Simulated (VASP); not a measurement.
# InGa15As15 (a cell with a defect) in VASP: a series of runs

InGa15As15 (a cell with a defect) is run at these levels: LDA; tasks: single point.

Everything below comes from runs of VASP 6.6.1. Logs are shortened: lines on timing, memory, paths and dates and some standing lists are left out, and cuts for length are marked.

## 1. The cell of the first run

The cell holds a defect, 31 atoms: a = 9.812 Å, b = 9.812 Å, c = 9.812 Å, α = 109.47°, β = 109.47°, γ = 109.47°.

## 2. Single point, LDA, collinear spin

Contents of INCAR:

```
ALGO = Normal
EDIFF = 1E-6
ENCUT = 400
GGA_COMPAT = False
ISIF = 2
ISMEAR = -1
ISPIN = 2
LASPH = True
LCHARG = False
LORBIT = 11
LREAL = Auto
LWAVE = False
MAGMOM = 0 0 0.09 0.02 0.02 0 0 0.02 0 0 0 0.01 0 0 0.01 0.02 0.02 0.03 0.01 0.04 0 0.01 0.03 0.03 0.01 0 0.02 0.01 0.03 0.03 0.02
NBANDS = 166
NELM = 200
NUPDOWN = 1.0
PREC = Accurate
SIGMA = 0.01
```

Contents of KPOINTS:

```
Automatic mesh
0
Gamma
  1 1 1
  0.25 0.25 0.25
```

Contents of POSCAR:

```
InGa15As15
1.0
   -5.6649742000      5.6649742000     -5.6649742000
    5.6649742000      5.6649742000      5.6649742000
    5.6649742000     -5.6649742000     -5.6649742000
Ga In As
15 1 15
Direct
    0.0040058700      0.0023383000      0.0208927000
    0.0041363300      0.2292790400      0.7333804600
   -0.0061641000      0.4654308900      0.4997706400
   -0.0144311200      0.7567243400      0.2673734200
    0.2189837400     -0.0105669600      0.7335041400
    0.2495170400      0.5089092200      0.2472875500
    0.2645602500      0.7594123700      0.0042452100
    0.4864005800      0.0303536100      0.5003397300
    0.5067050100      0.2487303100      0.2327262600
    0.4837069500      0.4819699100     -0.0201628600
    0.5025007300      0.7617744300      0.7534206600
    0.7719255600     -0.0021007200      0.2681492500
    0.7607258700      0.2556291900     -0.0036164100
    0.7746402300      0.5164727900      0.7679420000
    0.7326259000      0.7435317600      0.5001840900
    0.3350819400      0.2226598900      0.5003277400
   -0.0208703800     -0.0177911000      0.7624402500
    0.0022192700      0.5047962000      0.2610088900
    0.0231855300      0.7630223100      0.0298228100
    0.0720237200      0.0551829000      0.5003093300
    0.2636334700      0.2604483300      0.2382761300
    0.2419588000      0.4939685000     -0.0161745300
    0.2411920800      0.7434342300      0.7393788600
    0.5201777100      0.0093275500      0.2552558900
    0.4938478100      0.2337055500     -0.0289110800
    0.5259575000      0.5224761000      0.7623898000
    0.4900818100      0.7714019400      0.5004438900
    0.7583146400      0.0105607000      0.0167354000
    0.7653076700      0.2543065100      0.7452612800
    0.7507912200      0.4975720600      0.5002385100
    0.7169621900      0.7209743700      0.2382302700
```

Potentials or basis: VASP PAW LDA potentials, release 64 (Ga_d, In_d, As).

The run is started by

```console
cat potpaw_LDA.64/Ga_d/POTCAR potpaw_LDA.64/In_d/POTCAR potpaw_LDA.64/As/POTCAR > POTCAR
mpirun -np 1 vasp_std > vasp.out
```

OUTCAR:

```text
EDIFF = 1E-6
   ENCUT = 400
   ISIF = 2
   ISMEAR = -1
   ISPIN = 2
   LASPH = True
   LORBIT = 11
   LREAL = Auto
   NELM = 200
   NUPDOWN = 1.0
   PREC = Accurate

 ion  position               nearest neighbor table
   1  0.004  0.002  0.021-  17 2.40  28 2.43  21 2.43  19 2.44
   2  0.004  0.229  0.733-  22 2.47  29 2.47  17 2.48  20 2.79
   3  0.994  0.465  0.500-  30 2.51  18 2.52  23 2.52
   4  0.986  0.757  0.267-  31 2.44  19 2.50  18 2.51  20 2.67
   5  0.219  0.989  0.734-  17 2.44  25 2.50  23 2.51  20 2.67
   6  0.250  0.509  0.247-  21 2.46  18 2.46  27 2.48  22 2.51
   7  0.265  0.759  0.004-  22 2.47  19 2.47  24 2.47  23 2.48
   8  0.486  0.030  0.500-  29 2.49  24 2.49  27 2.55  16 2.76
   9  0.507  0.249  0.233-  21 2.44  24 2.47  25 2.48  30 2.50
[... 8 lines left out ...]
  18  0.002  0.505  0.261-   6 2.46  13 2.48   4 2.51   3 2.52
  19  0.023  0.763  0.030-   1 2.44   7 2.47  14 2.48   4 2.50
  20  0.072  0.055  0.500-  16 2.56   4 2.67   5 2.67  12 2.78   2 2.79
  21  0.264  0.260  0.238-   1 2.43   9 2.44   6 2.46  16 2.62
  22  0.242  0.494  0.984-  10 2.43   7 2.47   2 2.47   6 2.51
  23  0.241  0.743  0.739-  11 2.46   7 2.48   5 2.51   3 2.52
  24  0.520  0.009  0.255-  12 2.47   9 2.47   7 2.47   8 2.49
  25  0.494  0.234  0.971-  10 2.45  13 2.47   9 2.48   5 2.50
  26  0.526  0.522  0.762-  10 2.43  14 2.44  11 2.46  16 2.62
  27  0.490  0.771  0.500-  11 2.48   6 2.48  15 2.49   8 2.55
  28  0.758  0.011  0.017-   1 2.43  13 2.47  12 2.47  11 2.51
  29  0.765  0.254  0.745-   2 2.47  14 2.47  13 2.48   8 2.49
  30  0.751  0.498  0.500-  15 2.48   9 2.50  14 2.50   3 2.51
  31  0.717  0.721  0.238-  10 2.40   4 2.44  15 2.45  12 2.48

  LATTYP: Found a body centered cubic cell.
 ALAT       =    11.3299484000

  Lattice vectors:

 A1 = (  -5.6649742000,   5.6649742000,  -5.6649742000)
 A2 = (   5.6649742000,   5.6649742000,   5.6649742000)
 A3 = (   5.6649742000,  -5.6649742000,  -5.6649742000)

Analysis of symmetry for initial positions (statically):
=====================================================================
 Subroutine PRICEL returns:
 Original cell was already a primitive cell.

 Routine SETGRP: Setting up the symmetry group for a
 body centered cubic supercell.

 Subroutine GETGRP returns: Found  1 space group operations
 (whereof  1 operations were pure point group operations)
 out of a pool of 48 trial point group operations.

The static configuration has the point symmetry C_1 .

Analysis of symmetry for dynamics (positions and initial velocities):
=====================================================================
 Subroutine PRICEL returns:
 Original cell was already a primitive cell.

 Routine SETGRP: Setting up the symmetry group for a
 body centered cubic supercell.

 Subroutine GETGRP returns: Found  1 space group operations
 (whereof  1 operations were pure point group operations)
 out of a pool of 48 trial point group operations.

The dynamic configuration has the point symmetry C_1 .

Analysis of structural, dynamic, and magnetic symmetry:
=====================================================================
 Subroutine PRICEL returns:
 Original cell was already a primitive cell.

 Routine SETGRP: Setting up the symmetry group for a
 body centered cubic supercell.

 Subroutine GETGRP returns: Found  1 space group operations
 (whereof  1 operations were pure point group operations)
 out of a pool of 48 trial point group operations.

The overall configuration has the point symmetry C_1 .

 Subroutine INISYM returns: Found  1 space group operations
 (whereof  1 operations are pure point group operations),
 and found     1 'primitive' translations

----------------------------------------------------------------------------------------

                                     Primitive cell

  volume of cell :     727.1999

  direct lattice vectors                    reciprocal lattice vectors
    -5.664974200  5.664974200 -5.664974200     0.000000000  0.088261655 -0.088261655
     5.664974200  5.664974200  5.664974200     0.088261655  0.088261655  0.000000000
     5.664974200 -5.664974200 -5.664974200     0.088261655  0.000000000 -0.088261655

  length of vectors
[... 101 lines left out ...]
   dimension x,y,z NGX =    64 NGY =   64 NGZ =   64
   dimension x,y,z NGXF=   128 NGYF=  128 NGZF=  128
   ions per type =              15   1  15
   NGX,Y,Z   is equivalent  to a cutoff of  10.84, 10.84, 10.84 a.u.
   NGXF,Y,Z  is equivalent  to a cutoff of  21.69, 21.69, 21.69 a.u.
 SYSTEM =  unknown system
   PREC   = accura    normal or accurate (medium, high low for compatibility)
   ISTART =      0    job   : 0-new  1-cont  2-samecut
   ICHARG =      2    charge: 1-file 2-atom 10-const
   ISPIN  =      2    spin polarized calculation?
   LNONCOLLINEAR =      F non collinear calculations
   LSORBIT =      F    spin-orbit coupling
   LASPH  =      T    aspherical Exc in radial PAW
   ENCUT  =  400.0 eV  29.40 Ry    5.42 a.u.  16.00 16.00 16.00*2*pi/ulx,y,z
   NELM   =    200;   NELMIN=  2; NELMDL= -5     # of ELM steps
   EDIFF  = 0.1E-05   stopping-criterion for ELM
   LREAL  =      T    real-space projection
   EDIFFG = 0.1E-04   stopping-criterion for IOM
   NSW    =      0    number of steps for IOM
   IBRION =     -1    ionic relax: 0-MD 1-quasi-New 2-CG
   NFREE  =      0    steps in history (QN), initial steepest desc. (CG)
   ISIF   =      2    stress and relaxation
   ISYM   =      2    0-nonsym 1-usesym 2-fastsym
   POTIM  = 0.5000    time-step for ionic-motion
   TEBEG  =    0.0;   TEEND  =   0.0 temperature during run
   PSTRESS=    0.0 pullay stress
   NELECT =     283.0000    total number of electrons
   NUPDOWN=       1.0000    fix difference up-down
   EMIN   =  10.00;   EMAX   =-10.00  energy-range for DOS
   EFERMI =   0.00;   METHOD = LEGACY
   ISMEAR =    -1;   SIGMA  =   0.01  broadening in eV -4-tet -1-fermi 0-gaus
   EFERMI_NEDOS =   21; number of points for ismear=-14 and -15
   IALGO  =     38    algorithm
   IMIX   =      4    mixing-type and parameters
     AMIX     =   0.40;   BMIX     =  1.00
     AMIX_MAG =   1.60;   BMIX_MAG =  1.00
  volume/ion in A,a.u.               =      23.46       158.30
  Fermi-wavevector in a.u.,A,eV,Ry     =   1.195232  2.258662 19.437019  1.428581
  Thomas-Fermi vector in A             =   2.331203
   LORBIT       =     11    0 simple, 1 ext, 2 COOP (PROOUT), +10 PAW based schemes
   GGA     = CA    functional components
   LHFCALC =     F    Hartree Fock is set to
   AEXX    =    0.0000 exact exchange contribution
   IVDW    =     0    specifies the selected vdW correction
   LEPSILON=     F    determine dielectric tensor
   LRPA    =     F    only Hartree local field effects (RPA)
 spin polarized calculation
  energy-cutoff  :      400.00
  volume of cell :      727.20
 maximum number of plane-waves:     13172
 NGX is ok and might be reduce to    64
   NGX = 31   NGY = 31   NGZ = 31

 number of electron     283.0000004 magnetization       0.9999982

 Free energy of the ion-electron system (eV)
  ---------------------------------------------------
  ext. energy  EPLUGINS =         0.00000000
  ---------------------------------------------------
  free energy    TOTEN  =      -141.17751290 eV

  energy without entropy =     -141.17751290  energy(sigma->0) =     -141.17751290

 E-fermi :   3.5340     XC(G=0):  -9.7957

 val. band max:        3.7032391497   @ k =   0.2500   0.2500   0.2500
 cond. band min:       3.8089832580   @ k =   0.2500   0.2500   0.2500
 fundamental gap:      0.1057441083
 Fermi energy:         3.9652445096

 spin component 1

 k-point     1 :       0.2500    0.2500    0.2500
  band No.  band energies     occupation
      1     -11.4479      1.00000
      2     -11.4417      1.00000
      3     -11.4413      1.00000
      4     -11.4350      1.00000
      5     -11.4318      1.00000
      6     -11.4308      1.00000
[... 145 lines left out ...]
    152       5.6655      0.00000
    153       5.8379      0.00000
 Fermi energy:         3.5339595814

 spin component 2

 k-point     1 :       0.2500    0.2500    0.2500
  band No.  band energies     occupation
      1     -11.4437      1.00000
      2     -11.4371      1.00000
      3     -11.4367      1.00000
      4     -11.4317      1.00000
      5     -11.4282      1.00000
      6     -11.4265      1.00000
[... 145 lines left out ...]
    152       5.6839      0.00000
    153       5.8588      0.00000
 [bands above 153 left out]

------------------------ aborting loop because EDIFF is reached ----------------------------------------

  FORCE on cell =-STRESS in cart. coord.  units (eV):
  Direction    XX          YY          ZZ          XY          YZ          ZX
  --------------------------------------------------------------------------------------
  -------------------------------------------------------------------------------------
  Total      -16.3921529     -2.4902818    -16.2557470     -4.3417262     -4.3029102     -2.1246502
  in kB      -36.1154291     -5.4866250    -35.8148976     -9.5657541     -9.4802341     -4.6810601
  external PRESSURE =     -25.8056506 kB  Pullay stress =       0.0000000 kB

 VOLUME and BASIS-vectors are now :
 -----------------------------------------------------------------------------
  energy-cutoff  :      400.00
  volume of cell :      727.20
      direct lattice vectors                 reciprocal lattice vectors
    -5.664974200  5.664974200 -5.664974200     0.000000000  0.088261655 -0.088261655
     5.664974200  5.664974200  5.664974200     0.088261655  0.088261655  0.000000000
     5.664974200 -5.664974200 -5.664974200     0.088261655  0.000000000 -0.088261655

 POSITION                                       TOTAL-FORCE (eV/Angst)
 -----------------------------------------------------------------------------------
      0.10891     -0.08242     -0.12780        -0.017335      0.037719      0.039402
      5.43001     -2.83229     -2.87915         0.079350     -0.087512     -0.096279
     -0.16221      5.43552     -5.82459         0.158337      0.141438      0.152845
      0.21827      8.35538     -2.81106        -0.015339     -0.053234      0.099164
      8.51986      2.69037      0.20929         0.101710     -0.054369     -0.005484
      2.87033      2.89559      0.06857         0.004257     -0.015146     -0.009467
[... 23 lines left out ...]
      1.39936      4.23811     -4.26832         0.002103      0.004889      0.005529
      1.37230      6.79631     -1.32684         0.012644      0.034834     -0.041912
 -----------------------------------------------------------------------------------
    total drift:                                0.024113     -0.010961      0.028241

  FREE ENERGIE OF THE ION-ELECTRON SYSTEM (eV)
  ---------------------------------------------------
  free  energy   TOTEN  =      -141.1775128955 eV

  energy  without entropy=     -141.1775128955  energy(sigma->0) =     -141.17751290

 total charge

# of ion       s       p       d       tot
------------------------------------------
    1        0.891   0.841   9.999  11.731
    2        0.921   0.687   9.980  11.588
    3        0.972   0.617   9.963  11.553
    4        0.914   0.701   9.982  11.597
    5        0.915   0.700   9.982  11.596
    6        0.888   0.769   9.987  11.644
[... 23 lines left out ...]
   30        1.220   1.561   0.028   2.809
   31        1.229   1.589   0.036   2.854
--------------------------------------------------
tot         32.858  35.438 160.101 228.396

 magnetization (x)

# of ion       s       p       d       tot
------------------------------------------
    1        0.000   0.003   0.001   0.004
    2       -0.001   0.004   0.004   0.007
    3        0.047   0.055  -0.000   0.102
    4        0.004   0.018   0.001   0.023
    5        0.004   0.018   0.001   0.024
    6       -0.000   0.002   0.001   0.003
[... 23 lines left out ...]
   30        0.002   0.022   0.001   0.025
   31        0.000   0.019   0.000   0.020
--------------------------------------------------
tot          0.089   0.427   0.028   0.543
```

Wall time 12 min (1 thread of Intel Xeon 8259CL, shared host); peak memory 0.53 GiB.

Results:

```
Free energy                                           : -141.1775 eV
Pressure                                              : -2.6 GPa
Largest force                                         : 0.262 eV/Å
Net moment                                            : 1.00 μB per cell
Site moments                                          : Ga +0.00, +0.01, +0.10, +0.02, +0.03 (each value once); In +0.04; As +0.02, +0.01, +0.04, +0.00, +0.03 (each value once) μB
Valence electrons inside the program's atomic spheres : Ga 11.73, 11.59, 11.55, 11.60, 11.64, 11.65, 11.61, 11.66, 11.67 (each value once); In 11.51; As 2.85, 2.81, 2.82, 2.77, 2.84, 2.80 (each value once)
```

Forces on the atoms (eV/Å):
```
Ga  -0.017  0.038  0.039
Ga   0.079 -0.088 -0.096
Ga   0.158  0.141  0.153
Ga  -0.015 -0.053  0.099
Ga   0.102 -0.054 -0.005
Ga   0.004 -0.015 -0.009
Ga  -0.002 -0.026  0.001
Ga  -0.020  0.181 -0.019
Ga   0.027 -0.036 -0.003
Ga   0.045  0.038 -0.021
Ga  -0.005 -0.017  0.005
Ga  -0.101 -0.091  0.076
Ga   0.000 -0.026  0.000
Ga  -0.005 -0.040  0.024
Ga  -0.011  0.024 -0.009
In   0.024  0.014  0.023
As  -0.045  0.051  0.016
As  -0.048  0.006  0.018
As  -0.014 -0.004  0.082
As  -0.069 -0.011 -0.085
As  -0.067 -0.036 -0.084
As  -0.016  0.018 -0.046
As   0.013  0.012 -0.049
As   0.013 -0.015  0.044
As   0.082 -0.003 -0.014
As  -0.082 -0.038 -0.064
As  -0.047 -0.019 -0.041
As  -0.044  0.019 -0.018
As   0.046 -0.009  0.019
As   0.002  0.005  0.006
As   0.013  0.035 -0.042
```

Caveat: the k points lie up to 0.78 Å⁻¹ apart; spin-orbit coupling is left out, which moves the levels of the heavy elements; the total moment is fixed, so each spin has its own Fermi level and the state may be an excited one.

(Part 1 of 2 ends here.)
